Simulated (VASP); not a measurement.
A run of VASP 6.6.1 is set up as follows.

The input INCAR:

```
PREC = Accurate ; ENCUT = 500
EDIFF = 1E-7 ; ISMEAR = 0
SIGMA = 0.2 ; LREAL = F
LASPH = T ; NELM = 120
ALGO = Normal ; ISIF = 3
LWAVE = F ; LCHARG = F
GGA = PE ; IBRION = 2
NSW = 36 ; EDIFFG = -0.08
GGA_COMPAT = F ; NELMIN = 4
```

File KPOINTS:

```
regular mesh
0
Gamma
  4 4 5
```

The input POSCAR:

```
TiH5
1.0
    4.0553486300      0.0000000000      0.0000000000
    0.0000000000      4.0553486300      0.0000000000
    0.0000000000      0.0000000000      3.4430569500
Ti H
1 5
Direct
    0.0000000000      0.0000000000      0.5000000000
    0.0000000000      0.5000000000      0.0000000000
    0.5000000000      0.0000000000      0.0000000000
    0.5000000000      0.5000000000      0.6437365000
    0.5000000000      0.5000000000      0.3562635000
    0.5000000000      0.5000000000      0.0000000000
```

Potentials or basis: VASP PAW PBE potentials, release 64 (Ti_sv, H).

Run with:

```sh
$ cat potpaw_PBE.64/Ti_sv/POTCAR potpaw_PBE.64/H/POTCAR > POTCAR
$ mpirun -np 1 vasp_std > vasp.out
```

Problem. Estimate the band gap on the k mesh.

Solution. Zero (an odd number of electrons rules out a gap without spin polarisation).

Problem. Predict the relaxed cell.

Solution. a = 3.546 Å, b = 3.546 Å, c = 2.857 Å, α = 90.00°, β = 90.00°, γ = 90.00°.

Stress tensor (GPa, compression positive):
```
-2.09  0.00  0.00
 0.00 -2.09  0.00
 0.00  0.00 -0.35
```

Caveat: the k points lie up to 0.44 Å⁻¹ apart in the final cell, too coarse for converged energies and pressures of a metal; an odd number of electrons without spin polarisation forces a metal; a magnetic or distorted state may lie lower.

Run time: the PBE cell relaxation behind this (6 atoms in its input) took 3.9 min (wall time) on one MPI rank of Intel Xeon (Emerald Rapids). The host was shared with other jobs, which can slow a run.
